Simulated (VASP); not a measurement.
# ZrN (Fm-3m) in VASP: settings compared

ZrN is run at these levels: b88 exchange, pbe correlation; tasks: single point, relaxation of cell and atoms.

Everything below comes from runs of VASP 6.6.1. Logs are shortened: lines on timing, memory, paths and dates and some standing lists are left out, and cuts for length are marked.

## 1. The cell of the first run

It takes space group Fm-3m (No. 225, cubic). The conventional cell has a = 4.593 Å, b = 4.593 Å, c = 4.593 Å, α = 90.00°, β = 90.00°, γ = 90.00°. Zr (site symmetry m-3m) has 6 N at 2.30 Å within 3.0 Å. N (site symmetry m-3m) has 6 Zr at 2.30 Å within 3.0 Å.

## 2. Single point, b88 exchange, pbe correlation

Input file INCAR:

```
PREC = Accurate
ENCUT = 600
EDIFF = 1E-6
ISMEAR = -1
SIGMA = 0.05
LREAL = F
LASPH = T
NELM = 120
ALGO = Normal
ISIF = 2
LWAVE = F
LCHARG = F
GGA = LIBXC
LIBXC1 = GGA_X_B88
LIBXC2 = GGA_C_PBE
NBANDS = 16
GGA_COMPAT = F
```

Input file KPOINTS:

```
Automatic mesh
0
Gamma
  10 10 10
```

Input file POSCAR:

```
ZrN
1.0
    0.0000000000      2.2964446682      2.2964446682
    2.2964446682      0.0000000000      2.2964446682
    2.2964446682      2.2964446682      0.0000000000
Zr N
1 1
Direct
    0.5000000000      0.5000000000      0.5000000000
    0.0000000000      0.0000000000      0.0000000000
```

Potentials or basis: VASP PAW PBE potentials, release 64 (Zr_sv, N).

Command:

```console
$ cat potpaw_PBE.64/Zr_sv/POTCAR potpaw_PBE.64/N/POTCAR > POTCAR
$ mpirun -np 1 vasp_std > vasp.out
```

OUTCAR:

```text
PREC = Accurate
   ENCUT = 600
   EDIFF = 1E-6
   ISMEAR = -1
   LREAL = F
   LASPH = T
   NELM = 120
   ISIF = 2
   GGA = LIBXC

 ion  position               nearest neighbor table
   1  0.500  0.500  0.500-   2 2.30   2 2.30   2 2.30   2 2.30   2 2.30   2 2.30
   2  0.000  0.000  0.000-   1 2.30   1 2.30   1 2.30   1 2.30   1 2.30   1 2.30

  LATTYP: Found a face centered cubic cell.
 ALAT       =     4.5928893364

  Lattice vectors:

 A1 = (   0.0000000000,   2.2964446682,   2.2964446682)
 A2 = (   2.2964446682,   0.0000000000,   2.2964446682)
 A3 = (   2.2964446682,   2.2964446682,   0.0000000000)

Analysis of symmetry for initial positions (statically):
=====================================================================
 Subroutine PRICEL returns:
 Original cell was already a primitive cell.

 Routine SETGRP: Setting up the symmetry group for a
 face centered cubic supercell.

 Subroutine GETGRP returns: Found 48 space group operations
 (whereof 48 operations were pure point group operations)
 out of a pool of 48 trial point group operations.

The static configuration has the point symmetry O_h .

Analysis of symmetry for dynamics (positions and initial velocities):
=====================================================================
 Subroutine PRICEL returns:
 Original cell was already a primitive cell.

 Routine SETGRP: Setting up the symmetry group for a
 face centered cubic supercell.

 Subroutine GETGRP returns: Found 48 space group operations
 (whereof 48 operations were pure point group operations)
 out of a pool of 48 trial point group operations.

The dynamic configuration has the point symmetry O_h .

 Subroutine INISYM returns: Found 48 space group operations
 (whereof 48 operations are pure point group operations),
 and found     1 'primitive' translations

----------------------------------------------------------------------------------------

                                     Primitive cell

  volume of cell :      24.2213

  direct lattice vectors                    reciprocal lattice vectors
     0.000000000  2.296444668  2.296444668    -0.217727867  0.217727867  0.217727867
     2.296444668  0.000000000  2.296444668     0.217727867 -0.217727867  0.217727867
     2.296444668  2.296444668  0.000000000     0.217727867  0.217727867 -0.217727867

  length of vectors
     3.247663195  3.247663195  3.247663195     0.377115728  0.377115728  0.377115728

  position of ions in fractional coordinates (direct lattice)
     0.500000000  0.500000000  0.500000000
     0.000000000  0.000000000  0.000000000

  ion indices of the primitive-cell ions
   primitive index   ion index
                 1           1
                 2           2

----------------------------------------------------------------------------------------

 KPOINTS: Automatic mesh

Automatic generation of k-mesh.
 Grid dimensions read from file:
 generate k-points for:   10   10   10

 Generating k-lattice:

  Cartesian coordinates                     Fractional coordinates (reciprocal lattice)
    -0.021772787  0.021772787  0.021772787     0.100000000  0.000000000  0.000000000
     0.021772787 -0.021772787  0.021772787     0.000000000  0.100000000  0.000000000
     0.021772787  0.021772787 -0.021772787     0.000000000  0.000000000  0.100000000

  Length of vectors
     0.037711573  0.037711573  0.037711573

  Shift w.r.t. Gamma in fractional coordinates (k-lattice)
     0.000000000  0.000000000  0.000000000

 Subroutine IBZKPT returns following result:
 ===========================================

 Found     47 irreducible k-points:

 Following reciprocal coordinates:
            Coordinates               Weight
  0.000000  0.000000  0.000000      1.000000
  0.100000  0.000000  0.000000      8.000000
  0.200000  0.000000  0.000000      8.000000
  0.300000  0.000000  0.000000      8.000000
  0.400000  0.000000  0.000000      8.000000
  0.500000  0.000000  0.000000      4.000000
[... 16 lines left out ...]
  0.300000  0.300000  0.000000      6.000000
  0.400000  0.300000  0.000000     24.000000
 [... further k-points ...]
   k-points           NKPTS =     47   k-points in BZ     NKDIM =     47   number of bands    NBANDS=     16
   number of dos      NEDOS =    301   number of ions     NIONS =      2
   total plane-waves  NPLWV =  21952
   dimension x,y,z NGX =    28 NGY =   28 NGZ =   28
   dimension x,y,z NGXF=    56 NGYF=   56 NGZF=   56
   ions per type =               1   1
   NGX,Y,Z   is equivalent  to a cutoff of  14.33, 14.33, 14.33 a.u.
   NGXF,Y,Z  is equivalent  to a cutoff of  28.67, 28.67, 28.67 a.u.
 SYSTEM =  unknown system
   PREC   = accura    normal or accurate (medium, high low for compatibility)
   ISTART =      0    job   : 0-new  1-cont  2-samecut
   ICHARG =      2    charge: 1-file 2-atom 10-const
   ISPIN  =      1    spin polarized calculation?
   LNONCOLLINEAR =      F non collinear calculations
   LSORBIT =      F    spin-orbit coupling
   LASPH  =      T    aspherical Exc in radial PAW
   ENCUT  =  600.0 eV  44.10 Ry    6.64 a.u.   6.49  6.49  6.49*2*pi/ulx,y,z
   NELM   =    120;   NELMIN=  2; NELMDL= -5     # of ELM steps
   EDIFF  = 0.1E-05   stopping-criterion for ELM
   LREAL  =      F    real-space projection
   EDIFFG = 0.1E-04   stopping-criterion for IOM
   NSW    =      0    number of steps for IOM
   IBRION =     -1    ionic relax: 0-MD 1-quasi-New 2-CG
   NFREE  =      0    steps in history (QN), initial steepest desc. (CG)
   ISIF   =      2    stress and relaxation
   ISYM   =      2    0-nonsym 1-usesym 2-fastsym
   POTIM  = 0.5000    time-step for ionic-motion
   TEBEG  =    0.0;   TEEND  =   0.0 temperature during run
   PSTRESS=    0.0 pullay stress
   NELECT =      17.0000    total number of electrons
   NUPDOWN=      -1.0000    fix difference up-down
   EMIN   =  10.00;   EMAX   =-10.00  energy-range for DOS
   EFERMI =   0.00;   METHOD = LEGACY
   ISMEAR =    -1;   SIGMA  =   0.05  broadening in eV -4-tet -1-fermi 0-gaus
   EFERMI_NEDOS =   21; number of points for ismear=-14 and -15
   IALGO  =     38    algorithm
   IMIX   =      4    mixing-type and parameters
     AMIX     =   0.40;   BMIX     =  1.00
     AMIX_MAG =   1.60;   BMIX_MAG =  1.00
  volume/ion in A,a.u.               =      12.11        81.73
  Fermi-wavevector in a.u.,A,eV,Ry     =   1.454873  2.749312 28.798855  2.116656
  Thomas-Fermi vector in A             =   2.571973
   LORBIT       =      0    0 simple, 1 ext, 2 COOP (PROOUT), +10 PAW based schemes
   GGA     = LIBXC    functional components
   LHFCALC =     F    Hartree Fock is set to
   AEXX    =    0.0000 exact exchange contribution
   IVDW    =     0    specifies the selected vdW correction
   LEPSILON=     F    determine dielectric tensor
   LRPA    =     F    only Hartree local field effects (RPA)
 non-spin polarized calculation
  energy-cutoff  :      600.00
  volume of cell :       24.22
 maximum number of plane-waves:       869
 NGX is ok and might be reduce to    28
   NGX = 13   NGY = 13   NGZ = 13

 number of electron      17.0000000 magnetization

 Free energy of the ion-electron system (eV)
  ---------------------------------------------------
  ext. energy  EPLUGINS =         0.00000000
  ---------------------------------------------------
  free energy    TOTEN  =       -20.16764566 eV

  energy without entropy =      -20.16134938  energy(sigma->0) =      -20.16449752

 E-fermi :  11.8974     XC(G=0): -12.4995

 val. band max:       11.8903981928   @ k =  -0.1000   0.1000   0.0000
 cond. band min:      11.9089823816   @ k =  -0.4000   0.3000   0.0000
 fundamental gap:      0.0185841889
 Fermi energy:        11.8973816360

 k-point     1 :       0.0000    0.0000    0.0000
  band No.  band energies     occupation
      1     -37.7641      2.00000
      2     -15.3882      2.00000
      3     -15.3882      2.00000
      4     -15.3882      2.00000
      5      -4.4005      2.00000
      6       9.1987      2.00000
[... 8 lines left out ...]
     15      21.0986      0.00000
     16      34.2655      0.00000

 k-point     2 :       0.1000    0.0000    0.0000
  band No.  band energies     occupation
      1     -37.7512      2.00000
      2     -15.5084      2.00000
      3     -15.3971      2.00000
      4     -15.3971      2.00000
      5      -4.2031      2.00000
      6       8.4159      2.00000
[... 8 lines left out ...]
     15      21.7539      0.00000
     16      32.2738      0.00000

 k-point     3 :       0.2000    0.0000    0.0000
  band No.  band energies     occupation
      1     -37.7171      2.00000
      2     -15.8094      2.00000
      3     -15.4204      2.00000
      4     -15.4204      2.00000
      5      -3.6859      2.00000
      6       6.9715      2.00000
[... 8 lines left out ...]
     15      23.2789      0.00000
     16      29.8737      0.00000

 k-point     4 :       0.3000    0.0000    0.0000
  band No.  band energies     occupation
      1     -37.6745      2.00000
      2     -16.1580      2.00000
      3     -15.4489      2.00000
      4     -15.4489      2.00000
      5      -3.0299      2.00000
      6       5.5984      2.00000
[... 8 lines left out ...]
     15      24.2231      0.00000
     16      27.4937      0.00000
[... 324 lines left out ...]
 k-point    22 :      -0.2000    0.2000    0.0000
  band No.  band energies     occupation
      1     -37.6599      2.00000
      2     -16.0937      2.00000
      3     -15.6592      2.00000
      4     -15.4356      2.00000
      5      -3.0358      2.00000
      6       5.5300      2.00000
[... 8 lines left out ...]
     15      24.7156      0.00000
     16      25.1301      0.00000

 k-point    23 :       0.3000    0.3000    0.0000
  band No.  band energies     occupation
      1     -37.6455      2.00000
      2     -16.0438      2.00000
      3     -15.6180      2.00000
      4     -15.6180      2.00000
      5      -3.5074      2.00000
      6       5.9375      2.00000
[... 8 lines left out ...]
     15      26.3827      0.00000
     16      26.8342      0.00000

 k-point    24 :       0.4000    0.3000    0.0000
  band No.  band energies     occupation
      1     -37.6182      2.00000
      2     -16.1666      2.00000
      3     -15.6878      2.00000
      4     -15.6536      2.00000
      5      -3.4867      2.00000
      6       6.1878      2.00000
[... 8 lines left out ...]
     15      24.2179      0.00000
     16      26.8925      0.00000

 [... further k-points ...]
[... 5 lines left out ...]
  --------------------------------------------------------------------------------------
  -------------------------------------------------------------------------------------
  Total        0.0215133      0.0215133      0.0215133      0.0000000      0.0000000      0.0000000
  in kB        1.4230499      1.4230499      1.4230499      0.0000000      0.0000000      0.0000000
  external PRESSURE =       1.4230499 kB  Pullay stress =       0.0000000 kB

 VOLUME and BASIS-vectors are now :
 -----------------------------------------------------------------------------
  energy-cutoff  :      600.00
  volume of cell :       24.22
      direct lattice vectors                 reciprocal lattice vectors
     0.000000000  2.296444668  2.296444668    -0.217727867  0.217727867  0.217727867
     2.296444668  0.000000000  2.296444668     0.217727867 -0.217727867  0.217727867
     2.296444668  2.296444668  0.000000000     0.217727867  0.217727867 -0.217727867

 POSITION                                       TOTAL-FORCE (eV/Angst)
 -----------------------------------------------------------------------------------
      2.29644      2.29644      2.29644         0.000000      0.000000     -0.000000
      0.00000      0.00000      0.00000         0.000000      0.000000      0.000000
 -----------------------------------------------------------------------------------
    total drift:                                0.000000      0.000000      0.000000

  FREE ENERGIE OF THE ION-ELECTRON SYSTEM (eV)
  ---------------------------------------------------
  free  energy   TOTEN  =       -20.1676456596 eV

  energy  without entropy=      -20.1613493786  energy(sigma->0) =      -20.16449752
```

It took 46 s on 1 thread of Intel Xeon 8259CL, shared host; peak memory 0.17 GiB.

Results:

| Quantity | Value |
| --- | --- |
| Free energy | -20.1676 eV |
| Pressure | 0.1 GPa |
| Band gap on the k mesh | zero (an odd number of electrons rules out a gap without spin polarisation) |

Caveat: the PAW data sets were made with another functional, which shifts forces and pressure a little.

(Continued in part 2 of 2.)
